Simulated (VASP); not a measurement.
# BN (P6_3/mmc) in VASP: further runs

The runs below take BN through relaxation of cell and atoms, single point, with PBE+D3(BJ).

All numbers are computed with VASP 6.6.1; they aren't measurements. Logs are shortened: lines on timing, memory, paths and dates and some standing lists are left out, and cuts for length are marked.

### 1 The cell of the first run

It takes space group P6_3/mmc (No. 194, hexagonal). Conventional cell: a = 2.507 Å, b = 2.507 Å, c = 6.618 Å, α = 90.00°, β = 90.00°, γ = 120.00°. B (site symmetry -6m2) has 3 N at 1.45 Å within 1.9 Å. Within 1.9 Å of N (site symmetry -6m2) lie 3 B at 1.45 Å.

### 2 Relaxation of cell and atoms, PBE+D3(BJ), target pressure 1 GPa, at which the enthalpy is minimised

The input, INCAR:

```
SYSTEM = BN
  ALGO = Normal
  EDIFF = 1E-7
  EDIFFG = -0.002
  ENCUT = 600
  GGA = PE
  GGA_COMPAT = .FALSE.
  IBRION = 2
  ISIF = 3
  ISMEAR = 0
  IVDW = 12
  LASPH = .TRUE.
  LCHARG = .FALSE.
  LREAL = .FALSE.
  LWAVE = .FALSE.
  NELM = 120
  NELMIN = 4
  NSW = 80
  PREC = Accurate
  PSTRESS = 10.0
  SIGMA = 0.01
```

The input, KPOINTS:

```
k-points
0
G
  12 12 4
  0 0 0
```

The input, POSCAR:

```
BN
1.0
    2.5065193018      0.0000000000      0.0000000000
   -1.2532596509      2.1707093905      0.0000000000
    0.0000000000      0.0000000000      6.6179705459
B N
2 2
Direct
    0.3333333333      0.6666666667      0.0000000000
    0.6666666667      0.3333333333      0.5000000000
    0.6666666667      0.3333333333      0.0000000000
    0.3333333333      0.6666666667      0.5000000000
```

Potentials or basis: VASP PAW PBE potentials, release 64 (B, N).

On the command line:

```bash
> cat potpaw_PBE.64/B/POTCAR potpaw_PBE.64/N/POTCAR > POTCAR
> mpirun -np 1 vasp_std > vasp.out
```

OUTCAR:

```text
SYSTEM = BN
   EDIFF = 1E-7
   EDIFFG = -0.002
   ENCUT = 600
   GGA = PE
   IBRION = 2
   ISIF = 3
   ISMEAR = 0
   IVDW = 12
   LASPH = .TRUE.
   LREAL = .FALSE.
   NELM = 120
   NELMIN = 4
   NSW = 80
   PREC = Accurate
   PSTRESS = 10.0
 IVDW          = 12

 ion  position               nearest neighbor table
   1  0.333  0.667  0.000-   3 1.45   3 1.45   3 1.45
   2  0.667  0.333  0.500-   4 1.45   4 1.45   4 1.45
   3  0.667  0.333  0.000-   1 1.45   1 1.45   1 1.45
   4  0.333  0.667  0.500-   2 1.45   2 1.45   2 1.45

  LATTYP: Found a hexagonal cell.
 ALAT       =     2.5065193018
 C/A-ratio  =     2.6403030454

  Lattice vectors:

 A1 = (   2.5065193018,   0.0000000000,   0.0000000000)
 A2 = (  -1.2532596509,   2.1707093905,   0.0000000000)
 A3 = (   0.0000000000,   0.0000000000,   6.6179705459)

Analysis of symmetry for initial positions (statically):
=====================================================================
 Subroutine PRICEL returns:
 Original cell was already a primitive cell.

 Routine SETGRP: Setting up the symmetry group for a
 hexagonal supercell.

 Subroutine GETGRP returns: Found 24 space group operations
 (whereof 12 operations were pure point group operations)
 out of a pool of 24 trial point group operations.

The static configuration has the point symmetry D_3h.
 The point group associated with its full space group is D_6h.

Analysis of symmetry for dynamics (positions and initial velocities):
=====================================================================
 Subroutine PRICEL returns:
 Original cell was already a primitive cell.

 Routine SETGRP: Setting up the symmetry group for a
 hexagonal supercell.

 Subroutine GETGRP returns: Found 24 space group operations
 (whereof 12 operations were pure point group operations)
 out of a pool of 24 trial point group operations.

The dynamic configuration has the point symmetry D_3h.
 The point group associated with its full space group is D_6h.

 Subroutine INISYM returns: Found 24 space group operations
 (whereof 12 operations are pure point group operations),
 and found     1 'primitive' translations

----------------------------------------------------------------------------------------

                                     Primitive cell

  volume of cell :      36.0079

  direct lattice vectors                    reciprocal lattice vectors
     2.506519302  0.000000000  0.000000000     0.398959625  0.230339447  0.000000000
    -1.253259651  2.170709390  0.000000000     0.000000000  0.460678893  0.000000000
     0.000000000  0.000000000  6.617970546     0.000000000  0.000000000  0.151103725

  length of vectors
[... 92 lines left out ...]
   ISIF   =      3    stress and relaxation
   ISYM   =      2    0-nonsym 1-usesym 2-fastsym
   POTIM  = 0.5000    time-step for ionic-motion
   TEBEG  =    0.0;   TEEND  =   0.0 temperature during run
   PSTRESS=   10.0 pullay stress
   NELECT =      16.0000    total number of electrons
   NUPDOWN=      -1.0000    fix difference up-down
   EMIN   =  10.00;   EMAX   =-10.00  energy-range for DOS
   EFERMI =   0.00;   METHOD = LEGACY
   ISMEAR =     0;   SIGMA  =   0.01  broadening in eV -4-tet -1-fermi 0-gaus
   EFERMI_NEDOS =   21; number of points for ismear=-14 and -15
   IALGO  =     38    algorithm
   IMIX   =      4    mixing-type and parameters
     AMIX     =   0.40;   BMIX     =  1.00
     AMIX_MAG =   1.60;   BMIX_MAG =  1.00
  volume/ion in A,a.u.               =       9.00        60.75
  Fermi-wavevector in a.u.,A,eV,Ry     =   1.249249  2.360738 21.233562  1.560623
  Thomas-Fermi vector in A             =   2.383298
   LORBIT       =      0    0 simple, 1 ext, 2 COOP (PROOUT), +10 PAW based schemes
   GGA     = PE    functional components
   LHFCALC =     F    Hartree Fock is set to
   AEXX    =    0.0000 exact exchange contribution
   IVDW    =    12    specifies the selected vdW correction
   LEPSILON=     F    determine dielectric tensor
   LRPA    =     F    only Hartree local field effects (RPA)
 conjugate gradient relaxation of ions
 non-spin polarized calculation
 Gauss-broadening in eV      SIGMA  =   0.01
  energy-cutoff  :      600.00
  volume of cell :       36.01
 maximum number of plane-waves:      1227
 NGX is ok and might be reduce to    20

--------------------------------------- Ionic step        1  -------------------------------------------

 number of electron      15.9999998 magnetization

 Free energy of the ion-electron system (eV)
  ---------------------------------------------------
  ext. energy  EPLUGINS =         0.00000000
  ---------------------------------------------------
  free energy    TOTEN  =       -35.15847871 eV

  energy without entropy =      -35.15847871  energy(sigma->0) =      -35.15847871

------------------------ aborting loop because EDIFF is reached ----------------------------------------

 Edisp (eV)   -0.56577

 E8    (eV) :    -0.1658
[... 119 lines left out ...]
  energy  without entropy=      -35.7237405995  energy(sigma->0) =      -35.72374060

  enthalpy is  TOTEN    =       -35.5001848106 eV   P V=        0.2235557889

[... ionic steps 4 to 7 ...]

--------------------------------------- Ionic step        8  -------------------------------------------

 number of electron      16.0000000 magnetization

------------------------ aborting loop because EDIFF is reached ----------------------------------------
[... 83 lines left out ...]
--------------------------------------- Ionic step       10  -------------------------------------------

 number of electron      16.0000000 magnetization

 Free energy of the ion-electron system (eV)
  ---------------------------------------------------
  ext. energy  EPLUGINS =         0.00000000
  ---------------------------------------------------
  free energy    TOTEN  =       -35.12903427 eV

  energy without entropy =      -35.12903427  energy(sigma->0) =      -35.12903427

 E-fermi :   2.6926     XC(G=0): -10.3334

 val. band max:        2.6398318964   @ k =   0.3333   0.2500   0.0000
 cond. band min:       6.8241907671   @ k =   0.5000  -0.0000   0.0000
 fundamental gap:      4.1843588707
 Fermi energy:         2.6926183395

 k-point     1 :       0.0000    0.0000    0.0000
  band No.  band energies     occupation
      1     -15.2476      2.00000
      2     -14.8519      2.00000
      3      -3.7995      2.00000
      4      -1.2339      2.00000
      5       1.2673      2.00000
      6       1.2673      2.00000
      7       1.3222      2.00000
      8       1.3222      2.00000
      9       8.1344      0.00000
     10      13.3801      0.00000
     11      14.1269      0.00000
     12      14.1269      0.00000
[... 331 lines left out ...]
 k-point    24 :       0.3333   -0.0000    0.2500
  band No.  band energies     occupation
      1     -13.2084      2.00000
      2     -13.0058      2.00000
      3      -4.2989      2.00000
      4      -4.2142      2.00000
      5      -0.9834      2.00000
      6      -0.9204      2.00000
      7      -0.7048      2.00000
      8       0.7685      2.00000
      9       9.3984      0.00000
     10      10.1523      0.00000
     11      11.7658      0.00000
     12      12.8211      0.00000

 [... further k-points ...]

------------------------ aborting loop because EDIFF is reached ----------------------------------------

 Edisp (eV)   -0.59248

 E8    (eV) :    -0.1743
[... 31 lines left out ...]
  energy  without entropy=      -35.7215169747  energy(sigma->0) =      -35.72151697

  enthalpy is  TOTEN    =       -35.5052516362 eV   P V=        0.2162653385

 reached required accuracy - stopping structural energy minimisation
```

OSZICAR:

```text
N       E                     dE             d eps       ncg     rms          rms(c)
DAV:   1     0.684980070607E+02    0.68498E+02   -0.89995E+03  1368   0.138E+03
DAV:   2    -0.341051539231E+02   -0.10260E+03   -0.94409E+02  2004   0.293E+02
DAV:   3    -0.386477862940E+02   -0.45426E+01   -0.45120E+01  1748   0.639E+01
[... 92 lines left out ...]
DAV:   3    -0.351290360097E+02    0.92254E-05   -0.68796E-05  1576   0.759E-02    0.114E-02
DAV:   4    -0.351290342084E+02    0.18013E-05   -0.42008E-06  1644   0.207E-02    0.594E-03
DAV:   5    -0.351290341518E+02    0.56626E-07   -0.10662E-06  1624   0.854E-03    0.244E-03
DAV:   6    -0.351290342738E+02   -0.12194E-06   -0.11901E-07   848   0.392E-03    0.273E-04
DAV:   7    -0.351290342655E+02    0.82828E-08   -0.15901E-08   732   0.211E-03
  10 F= -.35505252E+02 E0= -.35505252E+02  d E =-.106090E-04
```

Run time: 3 min. Hardware: 1 thread of Intel Xeon 8481C, shared host; peak memory 0.18 GiB.

What came out:

```yaml
Free_energy: -35.7215 eV
Relaxed_volume: 8.66 Å³/atom
Relaxed_cell: a = 2.504 Å, b = 2.504 Å, c = 6.381 Å, α = 90.00°, β = 90.00°, γ = 120.00°
Space_group_after_relaxing_to_0.1_Å: P6_3/mmc (No. 194)
Energy_change_on_relaxing_the_run_minimises_the_enthalpy: +0.7 meV/atom
Ionic_steps: 10
Pressure_after_relaxing: 1.0 GPa
Band_gap_on_the_k_mesh: 4.18 eV (least direct gap 4.56 eV)
Dispersion_energy_per_atom: -0.148 eV
```

Step by step:
```
step  energy change (eV)  largest force (eV/Å)  pressure (GPa)  volume (Å³)
   1              0.0000                0.0000           -0.13        36.01
   2              0.0018                0.0000            2.00        35.68
   3              0.0005                0.0000            1.08        35.82
   4              0.0003                0.0000            1.09        35.65
   5              0.0006                0.0000            1.10        35.17
   6              0.0064                0.0000            1.24        34.19
   7              0.0027                0.0000            1.16        34.66
   8              0.0029                0.0000            1.16        34.63
   9              0.0024                0.0000            0.26        34.75
  10              0.0027                0.0000            1.00        34.65
```

Final structure:
```
B N
1.0
     2.50396    0.00000    0.00000
    -1.25198    2.16850    0.00000
     0.00000    0.00000    6.38132
B N
2 2
Direct
  0.33333 0.66667 0.00000
  0.66667 0.33333 0.50000
  0.66667 0.33333 0.00000
  0.33333 0.66667 0.50000
```

Levels at points of the mesh, in eV from the valence-band top:
```
           k point  band 4  band 5  band 6  band 7  band 8  band 9  band 10  band 11  band 12
(0.00, 0.00, 0.00)   -3.87   -1.37   -1.37   -1.32   -1.32    5.49    10.74    11.49    11.49
(0.50, 0.00, 0.00)   -8.86   -4.19   -4.10   -1.62   -0.37    4.18     5.80     9.54     9.88
(0.00, 0.00, 0.50)   -5.31   -1.35   -1.35   -1.35   -1.35    8.08     8.08    11.57    11.57
(0.50, 0.00, 0.50)   -8.92   -4.15   -4.15   -0.96   -0.96    4.69     4.69     9.91     9.91
```

Caveat: the cell is relaxed towards a set pressure, so the run minimises the enthalpy, not the energy.

### 3 Single point, PBE+D3(BJ)

This run uses another cell than the first one, of 7.65 Å³/atom.

The input, INCAR:

```
SYSTEM = BN
PREC = Accurate
ENCUT = 600
EDIFF = 1E-6
ISMEAR = 0
SIGMA = 0.01
LREAL = .FALSE.
LASPH = .TRUE.
NELM = 120
ALGO = Normal
ISIF = 2
LWAVE = .FALSE.
LCHARG = .FALSE.
GGA = PE
IVDW = 12
NBANDS = 16
GGA_COMPAT = .FALSE.
```

The input, KPOINTS:

```
Automatic mesh
0
G
  12 12 4
  0 0 0
```

The input, POSCAR:

```
BN
1.0
    2.4883283589      0.0000000000      0.0000000000
   -1.2441641794      2.1549555717      0.0000000000
    0.0000000000      0.0000000000      5.7094729020
B N
2 2
Direct
    0.3333333333      0.6666666667      0.0000000000
    0.6666666667      0.3333333333      0.5000000000
    0.6666666667      0.3333333333      0.0000000000
    0.3333333333      0.6666666667      0.5000000000
```

Potentials or basis: VASP PAW PBE potentials, release 64 (B, N).

On the command line:

```bash
> cat potpaw_PBE.64/B/POTCAR potpaw_PBE.64/N/POTCAR > POTCAR
> mpirun -np 1 vasp_std > vasp.out
```

OUTCAR:

```text
SYSTEM = BN
   PREC = Accurate
   ENCUT = 600
   EDIFF = 1E-6
   ISMEAR = 0
   LREAL = .FALSE.
   LASPH = .TRUE.
   NELM = 120
   ISIF = 2
   GGA = PE
   IVDW = 12
 IVDW          = 12

 ion  position               nearest neighbor table
   1  0.333  0.667  0.000-   3 1.44   3 1.44   3 1.44
   2  0.667  0.333  0.500-   4 1.44   4 1.44   4 1.44
   3  0.667  0.333  0.000-   1 1.44   1 1.44   1 1.44
   4  0.333  0.667  0.500-   2 1.44   2 1.44   2 1.44

  LATTYP: Found a hexagonal cell.
 ALAT       =     2.4883283589
 C/A-ratio  =     2.2945013995

  Lattice vectors:

 A1 = (   2.4883283589,   0.0000000000,   0.0000000000)
 A2 = (  -1.2441641794,   2.1549555717,   0.0000000000)
 A3 = (   0.0000000000,   0.0000000000,   5.7094729020)

Analysis of symmetry for initial positions (statically):
=====================================================================
 Subroutine PRICEL returns:
 Original cell was already a primitive cell.

 Routine SETGRP: Setting up the symmetry group for a
 hexagonal supercell.

 Subroutine GETGRP returns: Found 24 space group operations
 (whereof 12 operations were pure point group operations)
 out of a pool of 24 trial point group operations.

The static configuration has the point symmetry D_3h.
 The point group associated with its full space group is D_6h.

Analysis of symmetry for dynamics (positions and initial velocities):
=====================================================================
 Subroutine PRICEL returns:
 Original cell was already a primitive cell.

 Routine SETGRP: Setting up the symmetry group for a
 hexagonal supercell.

 Subroutine GETGRP returns: Found 24 space group operations
 (whereof 12 operations were pure point group operations)
 out of a pool of 24 trial point group operations.

The dynamic configuration has the point symmetry D_3h.
 The point group associated with its full space group is D_6h.

[... 123 lines left out ...]
  volume/ion in A,a.u.               =       7.65        51.65
  Fermi-wavevector in a.u.,A,eV,Ry     =   1.318664  2.491914 23.658827  1.738875
  Thomas-Fermi vector in A             =   2.448618
   LORBIT       =      0    0 simple, 1 ext, 2 COOP (PROOUT), +10 PAW based schemes
   GGA     = PE    functional components
   LHFCALC =     F    Hartree Fock is set to
   AEXX    =    0.0000 exact exchange contribution
   IVDW    =    12    specifies the selected vdW correction
   LEPSILON=     F    determine dielectric tensor
   LRPA    =     F    only Hartree local field effects (RPA)
 non-spin polarized calculation
 Gauss-broadening in eV      SIGMA  =   0.01
  energy-cutoff  :      600.00
  volume of cell :       30.62
 maximum number of plane-waves:      1044
 NGX is ok and might be reduce to    20

 number of electron      15.9999998 magnetization

 Free energy of the ion-electron system (eV)
  ---------------------------------------------------
  ext. energy  EPLUGINS =         0.00000000
  ---------------------------------------------------
  free energy    TOTEN  =       -34.91624406 eV

  energy without entropy =      -34.91624406  energy(sigma->0) =      -34.91624406

 E-fermi :   3.8783     XC(G=0): -11.1062

 val. band max:        3.7844927423   @ k =   0.3333   0.2500   0.0000
 cond. band min:       7.8855956000   @ k =   0.5000  -0.0000   0.2500
 fundamental gap:      4.1011028577
 Fermi energy:         3.8782517884

 k-point     1 :       0.0000    0.0000    0.0000
  band No.  band energies     occupation
      1     -14.5027      2.00000
      2     -13.6611      2.00000
      3      -3.4477      2.00000
      4       0.6881      2.00000
      5       2.3423      2.00000
      6       2.3423      2.00000
[... 433 lines left out ...]
      3      -3.3328      2.00000
      4      -3.1145      2.00000
      5      -0.0925      2.00000
      6       0.0431      2.00000
[... 8 lines left out ...]
     15      21.6007      0.00000
     16      22.4864      0.00000

 [... further k-points ...]

------------------------ aborting loop because EDIFF is reached ----------------------------------------

 Edisp (eV)   -0.68242

 E8    (eV) :    -0.2027

  FORCE on cell =-STRESS in cart. coord.  units (eV):
  Direction    XX          YY          ZZ          XY          YZ          ZX
  --------------------------------------------------------------------------------------
  -------------------------------------------------------------------------------------
  Total       1.80707     1.80707     1.75878     0.00000    -0.00000     0.00000
  in kB      94.56774    94.56774    92.04060     0.00000    -0.00000     0.00000
  external pressure =       93.73 kB  Pullay stress =        0.00 kB

 VOLUME and BASIS-vectors are now :
 -----------------------------------------------------------------------------
  energy-cutoff  :      600.00
  volume of cell :       30.62
      direct lattice vectors                 reciprocal lattice vectors
     2.488328359  0.000000000  0.000000000     0.401876222  0.232023345  0.000000000
    -1.244164179  2.154955572  0.000000000     0.000000000  0.464046690  0.000000000
     0.000000000  0.000000000  5.709472902     0.000000000  0.000000000  0.175147517

 POSITION                                       TOTAL-FORCE (eV/Angst)
 -----------------------------------------------------------------------------------
     -0.00000      1.43664      0.00000         0.000000     -0.000000      0.000000
      1.24416      0.71832      2.85474        -0.000000      0.000000      0.000000
      1.24416      0.71832      0.00000        -0.000000     -0.000000      0.000000
     -0.00000      1.43664      2.85474         0.000000      0.000000      0.000000
 -----------------------------------------------------------------------------------
    total drift:                               -0.000000      0.000000      0.000000

  FREE ENERGIE OF THE ION-ELECTRON SYSTEM (eV)
  ---------------------------------------------------
  free  energy   TOTEN  =       -35.5986657854 eV

  energy  without entropy=      -35.5986657854  energy(sigma->0) =      -35.59866579
```

stdout:

```text
POSCAR found type information on POSCAR B N
 POSCAR found :  2 types and       4 ions
 scaLAPACK will be used
 LDA part: xc-table for (Slater+PW92), standard interpolation
 POSCAR, INCAR and KPOINTS ok, starting setup
 FFT: planning ... GRIDC
 FFT: planning ... GRID_SOFT
 FFT: planning ... GRID
 WAVECAR not read
 entering main loop
```

Wall time 24 s (1 thread of Intel Xeon (Emerald Rapids), shared host); peak memory 0.17 GiB.

Results:

* Free energy: -35.5987 eV
* Pressure: 9.4 GPa
* Band gap on the k mesh: 4.10 eV (least direct gap 4.33 eV)
* Dispersion energy per atom: -0.171 eV

Levels at points of the mesh, in eV from the valence-band top:
```
           k point  band 6  band 7  band 8  band 9  band 10  band 11
(0.00, 0.00, 0.00)   -1.44   -1.29   -1.29    6.51    11.47    11.47
(0.50, 0.00, 0.00)   -4.11   -2.21   -0.20    4.13     6.54     9.81
(0.00, 0.00, 0.50)   -1.37   -1.37   -1.37    9.67     9.67    11.65
(0.50, 0.00, 0.50)   -4.23   -1.05   -1.05    4.66     4.66    10.12
```

Caveat: the cell stands under pressure.

(Continued in part 2 of 2.)
